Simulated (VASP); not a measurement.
# HfH3 in VASP: further runs

The runs below take HfH3 through single point, with PBEsol.

All numbers are computed with VASP 6.6.1; they aren't measurements. Logs are shortened: lines on timing, memory, paths and dates and some standing lists are left out, and cuts for length are marked.

### Step 1. The cell of the first run

Symmetry: Pm-3m, No. 221, cubic system. Conventional cell: a = 3.085 Å, b = 3.085 Å, c = 3.085 Å, α = 90.00°, β = 90.00°, γ = 90.00°. Hf (site symmetry m-3m) has 12 H at 2.18 Å within 2.9 Å. Within 2.9 Å of H (site symmetry 4/mmm) lie 4 Hf at 2.18 Å and 8 H at 2.18 Å.

### Step 2. Single point, PBEsol

Input file INCAR:

```
ALGO = Normal
EDIFF = 1E-7
ENCUT = 520
GGA = PS
ISIF = 2
ISMEAR = -1
LASPH = True
LCHARG = False
LREAL = False
LWAVE = False
NBANDS = 14
NELM = 100
PREC = Accurate
SIGMA = 0.1
```

Input file KPOINTS:

```
k-points
0
Gamma
  8 8 8
```

Input file POSCAR:

```
HfH3
1.0
    3.0845540000      0.0000000000      0.0000000000
    0.0000000000      3.0845540000      0.0000000000
    0.0000000000      0.0000000000      3.0845540000
Hf H
1 3
Direct
    0.0000000000      0.0000000000      0.0000000000
    0.0000000000      0.5000000000      0.5000000000
    0.5000000000      0.0000000000      0.5000000000
    0.5000000000      0.5000000000      0.0000000000
```

Potentials or basis: VASP PAW PBE potentials, release 64 (Hf_pv, H).

On the command line:

```console
> cat potpaw_PBE.64/Hf_pv/POTCAR potpaw_PBE.64/H/POTCAR > POTCAR
> mpirun -np 1 vasp_std > vasp.out
```

OUTCAR:

```text
EDIFF = 1E-7
   ENCUT = 520
   GGA = PS
   ISIF = 2
   ISMEAR = -1
   LASPH = True
   LREAL = False
   NELM = 100
   PREC = Accurate

 ion  position               nearest neighbor table
   1  0.000  0.000  0.000-   2 2.18   3 2.18   4 2.18   2 2.18   3 2.18   2 2.18   4 2.18   2 2.18
                             3 2.18   4 2.18   3 2.18   4 2.18
   2  0.000  0.500  0.500-   1 2.18   1 2.18   1 2.18   1 2.18
   3  0.500  0.000  0.500-   1 2.18   1 2.18   1 2.18   1 2.18
   4  0.500  0.500  0.000-   1 2.18   1 2.18   1 2.18   1 2.18

  LATTYP: Found a simple cubic cell.
 ALAT       =     3.0845540000

  Lattice vectors:

 A1 = (   3.0845540000,   0.0000000000,   0.0000000000)
 A2 = (   0.0000000000,   3.0845540000,   0.0000000000)
 A3 = (   0.0000000000,   0.0000000000,   3.0845540000)

Analysis of symmetry for initial positions (statically):
=====================================================================
 Subroutine PRICEL returns:
 Original cell was already a primitive cell.

 Routine SETGRP: Setting up the symmetry group for a
 simple cubic supercell.

 Subroutine GETGRP returns: Found 48 space group operations
 (whereof 48 operations were pure point group operations)
 out of a pool of 48 trial point group operations.

The static configuration has the point symmetry O_h .

Analysis of symmetry for dynamics (positions and initial velocities):
=====================================================================
 Subroutine PRICEL returns:
 Original cell was already a primitive cell.

 Routine SETGRP: Setting up the symmetry group for a
 simple cubic supercell.

 Subroutine GETGRP returns: Found 48 space group operations
 (whereof 48 operations were pure point group operations)
 out of a pool of 48 trial point group operations.

The dynamic configuration has the point symmetry O_h .

 Subroutine INISYM returns: Found 48 space group operations
 (whereof 48 operations are pure point group operations),
 and found     1 'primitive' translations

----------------------------------------------------------------------------------------

                                     Primitive cell

  volume of cell :      29.3479

  direct lattice vectors                    reciprocal lattice vectors
     3.084554000  0.000000000  0.000000000     0.324195978  0.000000000  0.000000000
     0.000000000  3.084554000  0.000000000     0.000000000  0.324195978  0.000000000
     0.000000000  0.000000000  3.084554000     0.000000000  0.000000000  0.324195978

  length of vectors
     3.084554000  3.084554000  3.084554000     0.324195978  0.324195978  0.324195978

  position of ions in fractional coordinates (direct lattice)
     0.000000000  0.000000000  0.000000000
     0.000000000  0.500000000  0.500000000
     0.500000000  0.000000000  0.500000000
     0.500000000  0.500000000  0.000000000

  ion indices of the primitive-cell ions
   primitive index   ion index
                 1           1
                 2           2
                 3           3
                 4           4

----------------------------------------------------------------------------------------

 KPOINTS: k-points

Automatic generation of k-mesh.
 Grid dimensions read from file:
 generate k-points for:    8    8    8

 Generating k-lattice:

  Cartesian coordinates                     Fractional coordinates (reciprocal lattice)
     0.040524497  0.000000000  0.000000000     0.125000000  0.000000000  0.000000000
     0.000000000  0.040524497  0.000000000     0.000000000  0.125000000  0.000000000
     0.000000000  0.000000000  0.040524497     0.000000000  0.000000000  0.125000000

  Length of vectors
     0.040524497  0.040524497  0.040524497

  Shift w.r.t. Gamma in fractional coordinates (k-lattice)
     0.000000000  0.000000000  0.000000000

 Subroutine IBZKPT returns following result:
 ===========================================

 Found     35 irreducible k-points:

 Following reciprocal coordinates:
            Coordinates               Weight
  0.000000  0.000000  0.000000      1.000000
  0.125000  0.000000  0.000000      6.000000
  0.250000  0.000000  0.000000      6.000000
  0.375000  0.000000  0.000000      6.000000
  0.500000  0.000000  0.000000      3.000000
  0.125000  0.125000  0.000000     12.000000
[... 16 lines left out ...]
  0.375000  0.375000  0.125000     24.000000
  0.500000  0.375000  0.125000     24.000000
 [... further k-points ...]
   k-points           NKPTS =     35   k-points in BZ     NKDIM =     35   number of bands    NBANDS=     14
   number of dos      NEDOS =    301   number of ions     NIONS =      4
   total plane-waves  NPLWV =  13824
   dimension x,y,z NGX =    24 NGY =   24 NGZ =   24
   dimension x,y,z NGXF=    48 NGYF=   48 NGZF=   48
   ions per type =               1   3
   NGX,Y,Z   is equivalent  to a cutoff of  12.94, 12.94, 12.94 a.u.
   NGXF,Y,Z  is equivalent  to a cutoff of  25.87, 25.87, 25.87 a.u.
 SYSTEM =  unknown system
   PREC   = accura    normal or accurate (medium, high low for compatibility)
   ISTART =      0    job   : 0-new  1-cont  2-samecut
   ICHARG =      2    charge: 1-file 2-atom 10-const
   ISPIN  =      1    spin polarized calculation?
   LNONCOLLINEAR =      F non collinear calculations
   LSORBIT =      F    spin-orbit coupling
   LASPH  =      T    aspherical Exc in radial PAW
   ENCUT  =  520.0 eV  38.22 Ry    6.18 a.u.   5.74  5.74  5.74*2*pi/ulx,y,z
   NELM   =    100;   NELMIN=  2; NELMDL= -5     # of ELM steps
   EDIFF  = 0.1E-06   stopping-criterion for ELM
   LREAL  =      F    real-space projection
   EDIFFG = 0.1E-05   stopping-criterion for IOM
   NSW    =      0    number of steps for IOM
   IBRION =     -1    ionic relax: 0-MD 1-quasi-New 2-CG
   NFREE  =      0    steps in history (QN), initial steepest desc. (CG)
   ISIF   =      2    stress and relaxation
   ISYM   =      2    0-nonsym 1-usesym 2-fastsym
   POTIM  = 0.5000    time-step for ionic-motion
   TEBEG  =    0.0;   TEEND  =   0.0 temperature during run
   PSTRESS=    0.0 pullay stress
   NELECT =      13.0000    total number of electrons
   NUPDOWN=      -1.0000    fix difference up-down
   EMIN   =  10.00;   EMAX   =-10.00  energy-range for DOS
   EFERMI =   0.00;   METHOD = LEGACY
   ISMEAR =    -1;   SIGMA  =   0.10  broadening in eV -4-tet -1-fermi 0-gaus
   EFERMI_NEDOS =   21; number of points for ismear=-14 and -15
   IALGO  =     38    algorithm
   IMIX   =      4    mixing-type and parameters
     AMIX     =   0.40;   BMIX     =  1.00
     AMIX_MAG =   1.60;   BMIX_MAG =  1.00
  volume/ion in A,a.u.               =       7.34        49.51
  Fermi-wavevector in a.u.,A,eV,Ry     =   1.247949  2.358282 21.189403  1.557377
  Thomas-Fermi vector in A             =   2.382058
   LORBIT       =      0    0 simple, 1 ext, 2 COOP (PROOUT), +10 PAW based schemes
   GGA     = PS    functional components
   LHFCALC =     F    Hartree Fock is set to
   AEXX    =    0.0000 exact exchange contribution
   IVDW    =     0    specifies the selected vdW correction
   LEPSILON=     F    determine dielectric tensor
   LRPA    =     F    only Hartree local field effects (RPA)
 non-spin polarized calculation
  energy-cutoff  :      520.00
  volume of cell :       29.35
 maximum number of plane-waves:       840
 NGX is ok and might be reduce to    24
   NGX = 11   NGY = 11   NGZ = 11

 number of electron      13.0000005 magnetization

 Free energy of the ion-electron system (eV)
  ---------------------------------------------------
  ext. energy  EPLUGINS =         0.00000000
  ---------------------------------------------------
  free energy    TOTEN  =       -21.62374691 eV

  energy without entropy =      -21.60165004  energy(sigma->0) =      -21.61269847

 E-fermi :   4.8487     XC(G=0): -11.4751

 val. band max:        4.7462285629   @ k =   0.3750   0.1250   0.0000
 cond. band min:       4.8533874574   @ k =   0.5000   0.0000   0.0000
 fundamental gap:      0.1071588945
 Fermi energy:         4.8487327936

 k-point     1 :       0.0000    0.0000    0.0000
  band No.  band energies     occupation
      1     -26.0178      2.00000
      2     -26.0178      2.00000
      3     -26.0178      2.00000
      4      -6.6773      2.00000
      5       0.4143      2.00000
      6       0.4143      2.00000
      7       9.3114      0.00000
      8       9.3114      0.00000
      9       9.3114      0.00000
     10      11.2004      0.00000
     11      11.2004      0.00000
     12      12.8810      0.00000
     13      12.8810      0.00000
     14      12.8810      0.00000

 k-point     2 :       0.1250    0.0000    0.0000
  band No.  band energies     occupation
      1     -26.1148      2.00000
      2     -26.0098      2.00000
      3     -26.0098      2.00000
      4      -6.3524      2.00000
      5       0.4125      2.00000
      6       0.6390      2.00000
      7       8.4646      0.00000
      8       8.4646      0.00000
      9       9.3587      0.00000
     10      10.2473      0.00000
     11      10.2900      0.00000
     12      13.0108      0.00000
     13      13.8568      0.00000
     14      13.8568      0.00000

 k-point     3 :       0.2500    0.0000    0.0000
  band No.  band energies     occupation
      1     -26.3419      2.00000
      2     -25.9904      2.00000
      3     -25.9904      2.00000
      4      -5.4528      2.00000
      5       0.0785      2.00000
      6       1.3050      2.00000
      7       7.1734      0.00000
      8       7.1734      0.00000
      9       8.2450      0.00000
     10       9.4757      0.00000
     11       9.6435      0.00000
     12      13.3578      0.00000
     13      15.5098      0.00000
     14      15.5098      0.00000

 k-point     4 :       0.3750    0.0000    0.0000
  band No.  band energies     occupation
      1     -26.5600      2.00000
      2     -25.9709      2.00000
      3     -25.9709      2.00000
      4      -4.1505      2.00000
      5      -0.9838      2.00000
      6       2.3648      2.00000
      7       6.1670      0.00000
      8       6.2643      0.00000
      9       6.2643      0.00000
     10       9.5970      0.00000
     11      10.4908      0.00000
     12      13.8465      0.00000
     13      16.9670      0.00000
     14      16.9670      0.00000

 k-point     5 :       0.5000    0.0000    0.0000
  band No.  band energies     occupation
      1     -26.6480      2.00000
      2     -25.9629      2.00000
      3     -25.9629      2.00000
      4      -2.9112      2.00000
      5      -2.2037      2.00000
      6       3.3137      2.00000
      7       4.8534      0.97673
      8       5.9450      0.00003
      9       5.9450      0.00003
     10       9.6486      0.00000
     11      11.4584      0.00000
[... 276 lines left out ...]
 k-point    22 :       0.5000    0.2500    0.1250
  band No.  band energies     occupation
      1     -26.5844      2.00000
      2     -26.2524      2.00000
      3     -26.0227      2.00000
      4      -2.2060      2.00000
      5      -1.3191      2.00000
      6       1.3262      2.00000
      7       4.2920      1.99239
      8       6.8087      0.00000
      9       6.9458      0.00000
     10      10.7383      0.00000
     11      11.2193      0.00000
     12      12.6783      0.00000
     13      14.7332      0.00000
     14      17.3003      0.00000

 k-point    23 :       0.3750    0.3750    0.1250
  band No.  band energies     occupation
      1     -26.4738      2.00000
      2     -26.4604      2.00000
      3     -26.0108      2.00000
      4      -2.5238      2.00000
      5      -0.0900      2.00000
      6       0.5600      2.00000
      7       4.1428      1.99828
      8       6.7870      0.00000
      9       7.0892      0.00000
     10      10.8025      0.00000
     11      11.5076      0.00000
     12      13.4192      0.00000
     13      14.3984      0.00000
     14      17.2901      0.00000

 k-point    24 :       0.5000    0.3750    0.1250
  band No.  band energies     occupation
      1     -26.5492      2.00000
      2     -26.4533      2.00000
      3     -26.0021      2.00000
      4      -2.2751      2.00000
      5      -0.2173      2.00000
      6       0.6282      2.00000
      7       3.7491      1.99997
      8       7.0861      0.00000
      9       7.1334      0.00000
     10      11.0369      0.00000
     11      12.7812      0.00000
     12      12.9166      0.00000
     13      13.5381      0.00000
     14      17.2956      0.00000

 [... further k-points ...]

------------------------ aborting loop because EDIFF is reached ----------------------------------------

  FORCE on cell =-STRESS in cart. coord.  units (eV):
  Direction    XX          YY          ZZ          XY          YZ          ZX
  --------------------------------------------------------------------------------------
  -------------------------------------------------------------------------------------
  Total       -0.8786727     -0.8786727     -0.8786727     -0.0000000      0.0000000     -0.0000000
  in kB      -47.9689904    -47.9689904    -47.9689904     -0.0000000      0.0000000     -0.0000000
  external PRESSURE =     -47.9689904 kB  Pullay stress =       0.0000000 kB

 VOLUME and BASIS-vectors are now :
 -----------------------------------------------------------------------------
  energy-cutoff  :      520.00
  volume of cell :       29.35
      direct lattice vectors                 reciprocal lattice vectors
     3.084554000  0.000000000  0.000000000     0.324195978  0.000000000  0.000000000
     0.000000000  3.084554000  0.000000000     0.000000000  0.324195978  0.000000000
     0.000000000  0.000000000  3.084554000     0.000000000  0.000000000  0.324195978

 POSITION                                       TOTAL-FORCE (eV/Angst)
 -----------------------------------------------------------------------------------
      0.00000      0.00000      0.00000         0.000000      0.000000      0.000000
      0.00000      1.54228      1.54228         0.000000      0.000000      0.000000
      1.54228      0.00000      1.54228         0.000000      0.000000      0.000000
      1.54228      1.54228      0.00000         0.000000      0.000000      0.000000
 -----------------------------------------------------------------------------------
    total drift:                                0.000000      0.000000     -0.000000

  FREE ENERGIE OF THE ION-ELECTRON SYSTEM (eV)
  ---------------------------------------------------
  free  energy   TOTEN  =       -21.6237469105 eV

  energy  without entropy=      -21.6016500360  energy(sigma->0) =      -21.61269847
```

It took 13 s on 1 thread of Intel Xeon 8259CL, shared host; peak memory 0.15 GiB.

Results:

```yaml
Free_energy: -21.6237 eV
Pressure: -4.8 GPa
Band_gap_on_the_k_mesh: zero (an odd number of electrons rules out a gap without spin polarisation)
```

Caveat: the cell stands under tension; the PAW data sets were made with another functional, which shifts forces and pressure a little; spin-orbit coupling is left out, which moves the levels of the heavy elements.

### Step 3. Single point, PBEsol

Input file INCAR:

```
ALGO = Normal
EDIFF = 1E-6
ENCUT = 520
GGA = PS
ISIF = 2
ISMEAR = -1
LASPH = T
LCHARG = F
LREAL = F
LWAVE = F
NBANDS = 14
NELM = 100
PREC = Accurate
SIGMA = 0.1
```

KPOINTS is that of step 2.

POSCAR: that of step 2 with these lines changed.

```diff
@@ -11,2 +11,2 @@
     0.5000000000      0.0000000000      0.5000000000
-    0.5000000000      0.5000000000      0.0000000000
+    0.4675804022      0.5000000000      0.0000000000
```

Potentials or basis: VASP PAW PBE potentials, release 64 (Hf_pv, H).

On the command line:

```console
> cat potpaw_PBE.64/Hf_pv/POTCAR potpaw_PBE.64/H/POTCAR > POTCAR
> mpirun -np 1 vasp_std > vasp.out
```

It took 34 s on 1 thread of Intel Xeon 8259CL, shared host; peak memory 0.18 GiB.

The run converged. Its results:

* Free energy: -21.6094 eV
* Pressure: -4.5 GPa
* Largest force: 0.288 eV/Å
* Band gap on the k mesh: zero (an odd number of electrons rules out a gap without spin polarisation)

Forces on the atoms (eV/Å):
```
Hf  -0.189  0.000  0.000
H   -0.079  0.000  0.000
H   -0.020  0.000  0.000
H    0.288  0.000  0.000
```

Stress tensor (GPa, compression positive):
```
-4.23  0.00  0.00
 0.00 -4.38  0.00
 0.00  0.00 -4.81
```

Levels at points of the mesh, in eV from the Fermi level:
```csv
k point,band 3,band 4,band 5,band 6,band 7,band 8,band 9,band 10,band 11,band 12
"(0.00, 0.00, 0.00)",-30.86,-11.52,-4.45,-4.41,4.46,4.47,4.47,6.27,6.36,8.04
"(0.50, 0.00, 0.00)",-30.80,-7.81,-7.00,-1.60,0.08,1.10,1.10,4.80,6.62,9.48
"(0.00, 0.50, 0.00)",-30.80,-7.75,-7.05,-1.53,-0.13,1.10,1.26,4.81,6.61,9.50
"(0.00, 0.00, 0.50)",-30.80,-7.76,-7.05,-1.54,0.01,1.10,1.10,4.80,6.62,9.39
"(0.50, 0.50, 0.00)",-30.75,-7.30,-3.97,-3.96,-2.33,1.85,1.85,6.43,8.54,9.39
"(0.00, 0.50, 0.50)",-30.75,-7.31,-3.98,-3.97,-2.32,1.85,1.87,6.42,8.55,9.42
"(0.50, 0.00, 0.50)",-30.75,-7.30,-4.05,-3.97,-2.23,1.85,1.85,6.43,8.54,9.43
"(0.50, 0.50, 0.50)",-31.30,-6.26,-6.25,-6.25,3.32,5.42,5.50,5.52,6.70,6.71
```

Caveat: the cell stands under tension; the PAW data sets were made with another functional, which shifts forces and pressure a little; spin-orbit coupling is left out, which moves the levels of the heavy elements.

(Continued in part 2 of 2.)
